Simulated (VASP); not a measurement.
# WS2 (Tungstenite) (P6_3/mmc) in VASP: further runs, part 2 of 2

VASP 6.6.1. Earlier steps stand in the parts before.

## 3. Single point, LDA

This run uses another cell than the first one, of 19.34 Å³/atom, 1.019 times its volume.

INCAR

```
SYSTEM = WS2
  PREC = Accurate
  ENCUT = 520
  EDIFF = 1E-6
  ISMEAR = -1
  SIGMA = 0.05
  LREAL = .FALSE.
  LASPH = .TRUE.
  NELM = 100
  ALGO = Normal
  ISIF = 2
  LWAVE = .FALSE.
  LCHARG = .TRUE.
  GGA = CA
  LELF = .TRUE.
  LVHAR = .TRUE.
  NBANDS = 35
```

KPOINTS

```
regular mesh
0
G
  10 10 3
  0 0 0
```

POSCAR

```
WS2
1.0
    3.2423687753      0.0000000000      0.0000000000
   -1.6211843877      2.8079737278      0.0000000000
    0.0000000000      0.0000000000     12.7451602803
W S
2 4
Direct
    0.6666666667      0.3333333333      0.7500000000
    0.3333333333      0.6666666667      0.2500000000
    0.6666666667      0.3333333333      0.3750000000
    0.3333333333      0.6666666667      0.8750000000
    0.6666666667      0.3333333333      0.1250000000
    0.3333333333      0.6666666667      0.6250000000
```

Potentials or basis: VASP PAW LDA potentials, release 64 (W_sv, S).

Started as:

```sh
$ cat potpaw_LDA.64/W_sv/POTCAR potpaw_LDA.64/S/POTCAR > POTCAR
$ mpirun -np 1 vasp_std > vasp.out
```

OUTCAR:

```text
SYSTEM = WS2
   PREC = Accurate
   ENCUT = 520
   EDIFF = 1E-6
   ISMEAR = -1
   LREAL = .FALSE.
   LASPH = .TRUE.
   NELM = 100
   ISIF = 2
   GGA = CA

 ion  position               nearest neighbor table
   1  0.667  0.333  0.750-   4 2.46   6 2.46   4 2.46   6 2.46   4 2.46   6 2.46
   2  0.333  0.667  0.250-   3 2.46   5 2.46   3 2.46   5 2.46   3 2.46   5 2.46
   3  0.667  0.333  0.375-   2 2.46   2 2.46   2 2.46
   4  0.333  0.667  0.875-   1 2.46   1 2.46   1 2.46
   5  0.667  0.333  0.125-   2 2.46   2 2.46   2 2.46
   6  0.333  0.667  0.625-   1 2.46   1 2.46   1 2.46

  LATTYP: Found a hexagonal cell.
 ALAT       =     3.2423687753
 C/A-ratio  =     3.9308176101

  Lattice vectors:

 A1 = (   3.2423687753,   0.0000000000,   0.0000000000)
 A2 = (  -1.6211843877,   2.8079737278,   0.0000000000)
 A3 = (   0.0000000000,   0.0000000000,  12.7451602803)

Analysis of symmetry for initial positions (statically):
=====================================================================
 Subroutine PRICEL returns:
 Original cell was already a primitive cell.

 Routine SETGRP: Setting up the symmetry group for a
 hexagonal supercell.

 Subroutine GETGRP returns: Found 24 space group operations
 (whereof 12 operations were pure point group operations)
 out of a pool of 24 trial point group operations.

The static configuration has the point symmetry D_3d.
 The point group associated with its full space group is D_6h.

Analysis of symmetry for dynamics (positions and initial velocities):
=====================================================================
 Subroutine PRICEL returns:
 Original cell was already a primitive cell.

 Routine SETGRP: Setting up the symmetry group for a
 hexagonal supercell.

 Subroutine GETGRP returns: Found 24 space group operations
 (whereof 12 operations were pure point group operations)
[... 124 lines left out ...]
   EMIN   =  10.00;   EMAX   =-10.00  energy-range for DOS
   EFERMI =   0.00;   METHOD = LEGACY
   ISMEAR =    -1;   SIGMA  =   0.05  broadening in eV -4-tet -1-fermi 0-gaus
   EFERMI_NEDOS =   21; number of points for ismear=-14 and -15
   IALGO  =     38    algorithm
   IMIX   =      4    mixing-type and parameters
     AMIX     =   0.40;   BMIX     =  1.00
     AMIX_MAG =   1.60;   BMIX_MAG =  1.00
  volume/ion in A,a.u.               =      19.34       130.51
  Fermi-wavevector in a.u.,A,eV,Ry     =   1.252783  2.367416 21.353856  1.569464
  Thomas-Fermi vector in A             =   2.386667
   LORBIT       =      0    0 simple, 1 ext, 2 COOP (PROOUT), +10 PAW based schemes
   GGA     = CA    functional components
   LHFCALC =     F    Hartree Fock is set to
   AEXX    =    0.0000 exact exchange contribution
   IVDW    =     0    specifies the selected vdW correction
   LEPSILON=     F    determine dielectric tensor
   LRPA    =     F    only Hartree local field effects (RPA)
 non-spin polarized calculation
  energy-cutoff  :      520.00
  volume of cell :      116.04
 maximum number of plane-waves:      3168
   NGX = 13   NGY = 13   NGZ = 47

 number of electron      52.0000006 magnetization

 Free energy of the ion-electron system (eV)
  ---------------------------------------------------
  ext. energy  EPLUGINS =         0.00000000
  ---------------------------------------------------
  free energy    TOTEN  =       -52.07248364 eV

  energy without entropy =      -52.07248300  energy(sigma->0) =      -52.07248332

 E-fermi :   6.6954     XC(G=0): -10.8030

 val. band max:        6.2100903825   @ k =   0.0000   0.0000   0.0000
 cond. band min:       7.3032152277   @ k =   0.2000   0.2000   0.0000
 fundamental gap:      1.0931248453
 Fermi energy:         6.6953530743

 k-point     1 :       0.0000    0.0000    0.0000
  band No.  band energies     occupation
      1     -68.0206      2.00000
      2     -68.0206      2.00000
      3     -32.4650      2.00000
      4     -32.4650      2.00000
      5     -32.3510      2.00000
      6     -32.3510      2.00000
[... 901 lines left out ...]
     34      10.0218      0.00000
     35      10.9303      0.00000

 [... further k-points ...]
[... 5 lines left out ...]
  --------------------------------------------------------------------------------------
  -------------------------------------------------------------------------------------
  Total       -9.6333311     -9.6333311     -8.9132270      0.0000000      0.0000000     -0.0000000
  in kB     -133.0106209   -133.0106209   -123.0679023      0.0000000      0.0000000     -0.0000000
  external PRESSURE =    -129.6963813 kB  Pullay stress =       0.0000000 kB

 VOLUME and BASIS-vectors are now :
 -----------------------------------------------------------------------------
  energy-cutoff  :      520.00
  volume of cell :      116.04
      direct lattice vectors                 reciprocal lattice vectors
     3.242368775  0.000000000  0.000000000     0.308416491  0.178064344  0.000000000
    -1.621184388  2.807973728  0.000000000     0.000000000  0.356128688  0.000000000
     0.000000000  0.000000000 12.745160280     0.000000000  0.000000000  0.078461155

 POSITION                                       TOTAL-FORCE (eV/Angst)
 -----------------------------------------------------------------------------------
      1.62118      0.93599      9.55887        -0.000000      0.000000      0.000000
     -0.00000      1.87198      3.18629        -0.000000     -0.000000      0.000000
      1.62118      0.93599      4.77944         0.000000      0.000000     -1.230660
     -0.00000      1.87198     11.15202         0.000000      0.000000     -1.230660
      1.62118      0.93599      1.59315         0.000000     -0.000000      1.230660
     -0.00000      1.87198      7.96573        -0.000000     -0.000000      1.230660
 -----------------------------------------------------------------------------------
    total drift:                               -0.000000      0.000000     -0.000000

  FREE ENERGIE OF THE ION-ELECTRON SYSTEM (eV)
  ---------------------------------------------------
  free  energy   TOTEN  =       -52.0724836377 eV

  energy  without entropy=      -52.0724830022  energy(sigma->0) =      -52.07248332
```

OSZICAR:

```text
N       E                     dE             d eps       ncg     rms          rms(c)
DAV:   1     0.494182299239E+03    0.49418E+03   -0.28320E+04  2168   0.146E+03
DAV:   2    -0.216827659870E+02   -0.51587E+03   -0.49724E+03  2219   0.399E+02
DAV:   3    -0.542458268001E+02   -0.32563E+02   -0.31999E+02  2448   0.943E+01
DAV:   4    -0.551039551401E+02   -0.85813E+00   -0.85363E+00  2397   0.159E+01
DAV:   5    -0.551217300815E+02   -0.17775E-01   -0.17761E-01  2397   0.244E+00    0.335E+01
DAV:   6    -0.525815188808E+02    0.25402E+01   -0.98186E+00  2246   0.203E+01    0.140E+01
DAV:   7    -0.522875957057E+02    0.29392E+00   -0.32306E+00  2142   0.972E+00    0.648E+00
DAV:   8    -0.520742772684E+02    0.21332E+00   -0.45530E-01  2245   0.461E+00    0.177E+00
DAV:   9    -0.520750743949E+02   -0.79713E-03   -0.58644E-02  2408   0.118E+00    0.849E-01
DAV:  10    -0.520728667185E+02    0.22077E-02   -0.17867E-02  2247   0.895E-01    0.384E-01
DAV:  11    -0.520725336532E+02    0.33307E-03   -0.28456E-03  2146   0.336E-01    0.188E-01
DAV:  12    -0.520724802784E+02    0.53375E-04   -0.14184E-04  2311   0.755E-02    0.561E-02
DAV:  13    -0.520724836545E+02   -0.33761E-05   -0.18674E-05  2336   0.252E-02    0.154E-02
DAV:  14    -0.520724836377E+02    0.16788E-07   -0.34370E-06  2018   0.102E-02
   1 F= -.52072484E+02 E0= -.52072483E+02  d E =-.635547E-06
```

stdout:

```text
POSCAR found type information on POSCAR W S
 POSCAR found :  2 types and       6 ions
 scaLAPACK will be used
 LDA part: xc-table for (Slater(with rela. corr.)+CA(PZ))
 , standard interpolation
 POSCAR, INCAR and KPOINTS ok, starting setup
 FFT: planning ... GRIDC
 FFT: planning ... GRID_SOFT
 FFT: planning ... GRID
 WAVECAR not read
 entering main loop
```

Wall time 38 s (1 thread of Intel Xeon 6975P-C (Granite Rapids), shared host); peak memory 0.24 GiB.

What came out:

* Free energy: -52.0725 eV
* Pressure: -13.0 GPa
* Largest force: 1.231 eV/Å
* Band gap on the k mesh: 1.09 eV, indirect (least direct gap 1.92 eV)

Forces on the atoms (eV/Å):
```
W    0.000  0.000  0.000
W    0.000  0.000  0.000
S    0.000  0.000 -1.231
S    0.000  0.000 -1.231
S    0.000  0.000  1.231
S    0.000  0.000  1.231
```

Stress tensor (GPa, compression positive):
```
-13.30   0.00   0.00
  0.00 -13.30   0.00
  0.00   0.00 -12.31
```

Levels at points of the mesh, in eV from the valence-band top:
| k point | band 23 | band 24 | band 25 | band 26 | band 27 | band 28 | band 29 | band 30 |
| --- | --- | --- | --- | --- | --- | --- | --- | --- |
| (0.00, 0.00, 0.00) | -2.10 | -1.45 | -0.96 | 0.00 | 2.15 | 2.15 | 2.16 | 2.16 |
| (0.50, 0.00, 0.00) | -1.87 | -1.72 | -1.49 | -1.34 | 2.03 | 2.06 | 2.37 | 2.56 |

Caveat: spin-orbit coupling is left out, which moves the levels of the heavy elements; forces of over 1 eV/Å act on the atoms, so gaps and moduli don't describe the material at rest. A k mesh can miss the band edges.

## 4. Single point, PBEsol+D4, non-collinear spin, zero start, spin-orbit coupling

This run uses another cell than the first one, of 16.92 Å³/atom, 0.892 times its volume.

INCAR

```
SYSTEM = WS2
  ALGO = Normal
  EDIFF = 1E-6
  ENCUT = 520
  GGA = PS
  GGA_COMPAT = .FALSE.
  ISIF = 2
  ISMEAR = 0
  IVDW = 13
  LASPH = .TRUE.
  LCHARG = .TRUE.
  LMAXMIX = 4
  LORBIT = 11
  LORBMOM = .TRUE.
  LREAL = .FALSE.
  LSORBIT = .TRUE.
  LVHAR = .TRUE.
  LWAVE = .FALSE.
  MAGMOM = 0 0 0 0 0 0 0 0 0 0 0 0 0 0 0 0 0 0
  NBANDS = 68
  NELM = 150
  PREC = Accurate
  SIGMA = 0.01
```

KPOINTS

```
k-points
0
G
  7 7 3
  0 0 0
```

POSCAR

```
WS2
1.0
    3.1260513541      0.0000000000      0.0000000000
   -1.5630256771      2.7072398862      0.0000000000
    0.0000000000      0.0000000000     11.9936645160
W S
2 4
Direct
    0.6666666667      0.3333333333      0.7500000000
    0.3333333333      0.6666666667      0.2500000000
    0.6666666667      0.3333333333      0.3809847687
    0.3333333333      0.6666666667      0.8809847687
    0.6666666667      0.3333333333      0.1190152313
    0.3333333333      0.6666666667      0.6190152313
```

Potentials or basis: VASP PAW PBE potentials, release 64 (W_sv, S).

Started as:

```sh
$ cat potpaw_PBE.64/W_sv/POTCAR potpaw_PBE.64/S/POTCAR > POTCAR
$ mpirun -np 1 vasp_ncl > vasp.out
```

Wall time 9.6 min (1 thread of Intel Xeon 6975P-C, shared host); peak memory 0.5 GiB.

Results (log left out):

- Free energy: -53.6380 eV
- Pressure: 0.5 GPa
- Largest force: 0.047 eV/Å
- Net moment: 0.00 μB per cell
- Valence electrons inside the program's atomic spheres: W 12.12; S 3.71
- Dispersion energy per atom: -0.269 eV

Forces on the atoms (eV/Å):
```
W    0.000  0.000  0.000
W    0.000  0.000  0.000
S    0.000  0.000  0.047
S    0.000  0.000  0.047
S    0.000  0.000 -0.047
S    0.000  0.000 -0.047
```

Stress tensor (GPa, compression positive):
```
0.49 0.00 0.00
0.00 0.49 0.00
0.00 0.00 0.41
```

Moments on the atoms (μB; x, y, z):
```
W   0.00 0.00 0.00
W   0.00 0.00 0.00
S   0.00 0.00 0.00
S   0.00 0.00 0.00
S   0.00 0.00 0.00
S   0.00 0.00 0.00
```

Caveat: the PAW data sets were made with another functional, which shifts forces and pressure a little.

## 5. Relaxation of cell and atoms, PBE+U

This run uses another cell than the first one, of 18.24 Å³/atom, 0.962 times its volume.

INCAR

```
PREC = Accurate ; ENCUT = 600
EDIFF = 1E-6 ; ISMEAR = -1
SIGMA = 0.05 ; LREAL = F
LASPH = T ; NELM = 150
ALGO = Normal ; ISIF = 3
LWAVE = F ; LCHARG = F
LMAXMIX = 4 ; LDAU = T
LDAUTYPE = 2 ; LDAUL = 2 -1
LDAUU = 5.3 0 ; LDAUJ = 0 0
LDAUPRINT = 1 ; GGA = PE
IBRION = 2 ; NSW = 60
EDIFFG = -0.01
```

KPOINTS

```
Automatic mesh
0
Gamma
  10 10 3
```

POSCAR

```
WS2
1.0
    3.1800000000      0.0000000000      0.0000000000
   -1.5900000000      2.7539607840      0.0000000000
    0.0000000000      0.0000000000     12.5000000000
W S
2 4
Direct
    0.6666666667      0.3333333333      0.7500000000
    0.3333333333      0.6666666667      0.2500000000
    0.6666666667      0.3333333333      0.3750000000
    0.3333333333      0.6666666667      0.8750000000
    0.6666666667      0.3333333333      0.1250000000
    0.3333333333      0.6666666667      0.6250000000
```

Started as:

```sh
$ cat potpaw_PBE.64/W_sv/POTCAR potpaw_PBE.64/S/POTCAR > POTCAR
$ mpirun -np 1 vasp_std > vasp.out
```

Run time: 47 min. Hardware: 1 thread of Intel Xeon Platinum 8259CL at 2.50GHz (Skylake/Cascade Lake), shared host; peak memory 0.34 GiB.

The run converged. Its results:

* Free energy: -35.6385 eV
* Relaxed volume: 21.35 Å³/atom
* Relaxed cell: a = 3.217 Å, b = 3.217 Å, c = 14.287 Å, α = 90.00°, β = 90.00°, γ = 120.00°
* Space group after relaxing (to 0.05 Å): P6_3/mmc (No. 194)
* Energy gained by relaxing: 25.5 meV/atom
* Ionic steps: 40
* Pressure after relaxing: 0.0 GPa
* Band gap on the k mesh: 1.65 eV, indirect (least direct gap 1.96 eV)

Forces in eV/Å, atoms in the order of the input:
```
W    0.000  0.000  0.000
W    0.000  0.000  0.000
S    0.000  0.000 -0.003
S    0.000  0.000 -0.003
S    0.000  0.000  0.003
S    0.000  0.000  0.003
```

Step by step:
```csv
step,energy change (eV),largest force (eV/Å),pressure (GPa),volume (Å³)
1,0.0000,0.6416,6.74,109.47
2,0.3134,1.6950,-10.73,122.08
3,-0.0904,0.2137,0.10,113.33
4,-0.0904,0.1904,0.29,113.21
5,-0.0964,0.1423,0.15,113.85
6,-0.1028,0.0196,-0.17,115.48
7,-0.1063,0.0176,-0.14,115.73
8,-0.1157,0.0110,-0.05,116.49
9,-0.1298,0.0066,0.20,117.99
10,-0.1436,0.0606,0.87,120.95
11,-0.1448,0.0886,1.22,122.28
12,-0.1495,0.0806,0.02,124.16
13,-0.1495,0.0874,-0.03,124.24
14,-0.1505,0.0649,-0.09,124.59
15,-0.1510,0.0073,-0.23,125.49
16,-0.1512,0.0272,-0.18,125.19
17,-0.1514,0.0130,0.09,125.06
18,-0.1514,0.0070,0.05,125.08
19,-0.1515,0.0001,0.08,125.10
20,-0.1515,0.0189,0.11,125.15
21,-0.1516,0.0130,0.09,125.13
22,-0.1516,0.0260,0.00,125.29
23,-0.1517,0.0311,-0.04,125.35
24,-0.1517,0.0410,-0.11,125.48
25,-0.1517,0.0398,-0.11,125.51
26,-0.1518,0.0356,-0.11,125.62
27,-0.1520,0.0278,-0.11,125.82
28,-0.1522,0.0111,-0.12,126.23
29,-0.1522,0.0225,-0.12,127.05
30,-0.1523,0.0032,-0.12,126.57
31,-0.1525,0.0125,-0.03,126.66
32,-0.1527,0.0411,0.23,126.94
33,-0.1528,0.0337,0.21,127.07
34,-0.1531,0.0108,0.14,127.46
35,-0.1530,0.0324,0.04,128.24
36,-0.1532,0.0066,0.10,127.80
37,-0.1532,0.0117,0.05,127.88
38,-0.1532,0.0201,-0.05,128.04
39,-0.1533,0.0103,-0.03,128.07
40,-0.1533,0.0027,0.00,128.09
```

Final structure:
```
CELL_PARAMETERS angstrom
3.21744 0.00000 0.00000
-1.60872 2.78638 0.00000
0.00000 0.00000 14.28730
ATOMIC_POSITIONS crystal
W 0.66667 0.33333 0.75000
W 0.33333 0.66667 0.25000
S 0.66667 0.33333 0.36106
S 0.33333 0.66667 0.86106
S 0.66667 0.33333 0.13894
S 0.33333 0.66667 0.63894
```

Levels at points of the mesh, in eV from the valence-band top:
```csv
k point,band 22,band 23,band 24,band 25,band 26,band 27,band 28,band 29,band 30,band 31
"(0.00, 0.00, 0.00)",-1.73,-1.72,-1.72,-0.52,0.00,2.63,2.63,2.63,2.63,2.66
"(0.50, 0.00, 0.00)",-2.36,-1.63,-1.60,-1.26,-1.22,2.65,2.66,2.91,2.99,3.60
```

Eigenvalues of the final occupation matrices:
```tsv
site	spin	trace	eigenvalues
site 1 d	1	1.60	0.30 0.30 0.32 0.32 0.36
site 1 d	2	1.60	0.30 0.30 0.32 0.32 0.36
site 2 d	1	1.60	0.30 0.30 0.32 0.32 0.36
site 2 d	2	1.60	0.30 0.30 0.32 0.32 0.36
```

Caveat: the volume moved by over 15 % at a fixed basis, so the end points are rough; spin-orbit coupling is left out, which moves the levels of the heavy elements; this functional lacks dispersion, which binds the layers, so the pressure and a relaxed spacing across them are unreliable; the volume moved by +17 % from the deposited cell, more than functionals usually miss.

## 6. Single point, RPBE+D3(BJ)

This run uses another cell than the first one, of 18.24 Å³/atom, 0.962 times its volume.

INCAR

```
SYSTEM = WS2
PREC     = Accurate       ! precision mode
ENCUT    = 520            ! plane-wave cutoff, eV
EDIFF    = 1E-7           ! SCF threshold, eV
ISMEAR   = -1             ! smearing method
SIGMA    = 0.05           ! smearing width, eV
LREAL    = .FALSE.        ! projectors in reciprocal space
LASPH    = .TRUE.         ! aspherical terms in the spheres
NELM     = 60             ! most SCF steps
ALGO     = Normal         ! electronic algorithm
ISIF     = 2              ! what is computed and relaxed
LWAVE    = .FALSE.        ! write WAVECAR
LCHARG   = .FALSE.        ! write CHGCAR
GGA      = RP             ! functional
IVDW     = 12             ! dispersion correction
NBANDS   = 35             ! bands
```

KPOINTS

```
Automatic mesh
0
G
  10 10 3
  0 0 0
```

POSCAR is that of step 5.

Potentials or basis: VASP PAW PBE potentials, release 64 (W_sv, S).

Started as:

```sh
$ cat potpaw_PBE.64/W_sv/POTCAR potpaw_PBE.64/S/POTCAR > POTCAR
$ mpirun -np 1 vasp_std > vasp.out
```

Run time: 1.7 min. Hardware: 1 thread of Intel Xeon 6975P-C, shared host; peak memory 0.28 GiB.

Results (log left out):

```
Free energy                : -57.1959 eV
Pressure                   : -14.2 GPa
Largest force              : 0.339 eV/Å
Band gap on the k mesh     : 1.19 eV, indirect (least direct gap 2.09 eV)
Dispersion energy per atom : -2.076 eV
```

Forces in eV/Å, atoms in the order of the input:
```
W    0.000  0.000  0.000
W    0.000  0.000  0.000
S    0.000  0.000 -0.339
S    0.000  0.000 -0.339
S    0.000  0.000  0.339
S    0.000  0.000  0.339
```

Stress tensor (GPa, compression positive):
```
-17.45   0.00   0.00
  0.00 -17.45   0.00
  0.00   0.00  -7.75
```

Levels at points of the mesh, in eV from the valence-band top:
```csv
k point,band 22,band 23,band 24,band 25,band 26,band 27,band 28,band 29,band 30,band 31
"(0.00, 0.00, 0.00)",-2.25,-2.25,-1.59,-1.04,0.00,2.26,2.26,2.27,2.27,2.36
"(0.50, 0.00, 0.00)",-2.71,-2.01,-1.85,-1.65,-1.50,2.24,2.28,2.61,2.82,3.20
```

Caveat: the PAW data sets were made with another functional, which shifts forces and pressure a little; spin-orbit coupling is left out, which moves the levels of the heavy elements. A k mesh can miss the band edges.

## 7. The runs side by side

```tsv
task	level	potentials or basis	spin	U	cell	k mesh	cutoff (eV)	smearing	gap on the mesh (eV)	pressure (GPa)	largest force (eV/Å)
single point	LDA	VASP PAW LDA potentials, release 64 (W_sv, S)	off	-	a = 3.222, b = 3.222, c = 12.664 Å, angles 90.0, 90.0, 120.0°, 6 atoms	10 × 10 × 3	520	fermi-dirac 0.05 eV	1.08	-10.7	0.95
single point	LDA	VASP PAW LDA potentials, release 64 (W_sv, S)	off	-	a = 3.242, b = 3.242, c = 12.745 Å, angles 90.0, 90.0, 120.0°, 6 atoms	10 × 10 × 3	520	fermi-dirac 0.05 eV	1.09	-13.0	1.23
single point	PBEsol+D4	VASP PAW PBE potentials, release 64 (W_sv, S)	non-collinear, zero start, SOC	-	a = 3.126, b = 3.126, c = 11.994 Å, angles 90.0, 90.0, 120.0°, 6 atoms	7 × 7 × 3	520	gaussian 0.01 eV	-	0.5	0.05
relaxation of cell and atoms	PBE+U	VASP PAW PBE potentials, release 64 (W_sv, S)	off	W d U = 5.3 eV	relaxed from a = 3.180, b = 3.180, c = 12.500 Å, angles 90.0, 90.0, 120.0°, 6 atoms	10 × 10 × 3	600	fermi-dirac 0.05 eV	1.65	0.0	-
single point	RPBE+D3(BJ)	VASP PAW PBE potentials, release 64 (W_sv, S)	off	-	a = 3.180, b = 3.180, c = 12.500 Å, angles 90.0, 90.0, 120.0°, 6 atoms	10 × 10 × 3	520	fermi-dirac 0.05 eV	1.19	-14.2	0.34
```

Caveats: spin-orbit coupling is left out, which moves the levels of the heavy elements (some runs); the PAW data sets were made with another functional, which shifts forces and pressure a little (some runs); forces of over 1 eV/Å act on the atoms, so gaps and moduli don't describe the material at rest (some runs); the volume moved by over 15 % at a fixed basis, so the end points are rough (some runs); this functional lacks dispersion, which binds the layers, so the pressure and a relaxed spacing across them are unreliable (some runs); the volume moved by +17 % from the deposited cell, more than functionals usually miss (some runs).

Total energies depend on the potentials used, so only differences within one code and one set of settings carry meaning.
